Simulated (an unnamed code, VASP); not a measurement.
# HfBi2O2: VASP beside the unnamed code

Contents of INCAR:

```
SYSTEM = HfBi2O2
PREC = Accurate ; ENCUT = 520
EDIFF = 1E-6 ; ISMEAR = 0
SIGMA = 0.1 ; LREAL = .FALSE.
LASPH = .TRUE. ; NELM = 60
ALGO = Normal ; ISIF = 2
LWAVE = .FALSE. ; LCHARG = .TRUE.
GGA = PE ; LELF = .TRUE.
LVHAR = .TRUE. ; NBANDS = 34
```

KPOINTS

```
regular mesh
0
G
  6 6 2
  0 0 0
```

File POSCAR:

```
HfBi2O2
1.0
    4.0199172200      0.0000000000      0.0000000000
   -2.0099586100      3.4813504400      0.0000000000
    0.0000000000      0.0000000000      8.1588213700
Hf Bi O
1 2 2
Direct
    0.3333333300      0.6666666700      0.5000000000
    0.0000000000      0.0000000000      0.8142544700
    0.0000000000      0.0000000000      0.1857455300
    0.6666666700      0.3333333300      0.3153655100
    0.6666666700      0.3333333300      0.6846344900
```

Input for the unnamed code:

```yaml
crystal:
  lattice:
    - [4.01991722, 0.0, 0.0]
    - [-2.00995861, 3.48135044, 0.0]
    - [0.0, 0.0, 8.15882137]
  atoms:
    - { symbol: Hf, position: [0.33333333, 0.66666667, 0.5] }
    - { symbol: Bi, position: [0.0, 0.0, 0.81425447] }
    - { symbol: Bi, position: [0.0, 0.0, 0.18574553] }
    - { symbol: O, position: [0.66666667, 0.33333333, 0.31536551] }
    - { symbol: O, position: [0.66666667, 0.33333333, 0.68463449] }
basis:
  ecutwfc: 420
kpoints:
  mp_grid: { grid: [6, 6, 2] }
hamiltonian:
  xc: pbe
scf:
  occupations: { method: gaussian, width: 0.1 }
  lower_state_search: "off"
output:
  forces: true
  stress: true
  eigenvalues: true
```

Alike in both runs: task single point; functional PBE; k mesh 6 × 6 × 2; occupations gaussian, width 0.1 eV; no spin polarisation.

|  | VASP | unnamed code |
| --- | --- | --- |
| version | VASP 6.6.1 | unnamed code |
| potentials or method | VASP PAW PBE potentials, release 64 (Hf_pv, Bi_d, O) | scalar-relativistic, plane waves, PAW |
| plane-wave cutoff (eV) | 520 | 420 |
| valence electrons in the cell | 52 | 68 |

|  | VASP | unnamed code | unnamed code less VASP |
| --- | --- | --- | --- |
| gap on the k mesh at the Fermi level (eV) | none | none | - |
| pressure (GPa) | -9.3 | -9.0 | +0.25 |
| traceless stress, the component that is largest in VASP (GPa) | 3.75 | 3.74 | -0.006 |
| rms of the force components (eV/Å) | 0.789 | 0.782 | -0.0075 |

Atom by atom the forces differ by 0.008 eV/Å (rms over components). A gap of «none» marks a metal or a gap that the smearing closes. VASP's potentials hold 52 valence electrons a cell and the unnamed code's 68, so a difference there can come from the potentials and not from the codes.

The k mesh is coarse, so the values compare programs but aren't converged. Neither program's run includes spin-orbit coupling.

How long it took:

- unnamed code: 3 s of wall time on 1 thread of an Intel Xeon 6975P-C (Granite Rapids), started by `dft run input.yaml --threads 1 --pin off --max-ram 2560MiB --backend cpu --events-out ev --progress --plain --runs-dir out`.

Each run was timed once on a host shared with other jobs, which can slow it. A time includes anything else that the run computed. The unnamed code was a development build.
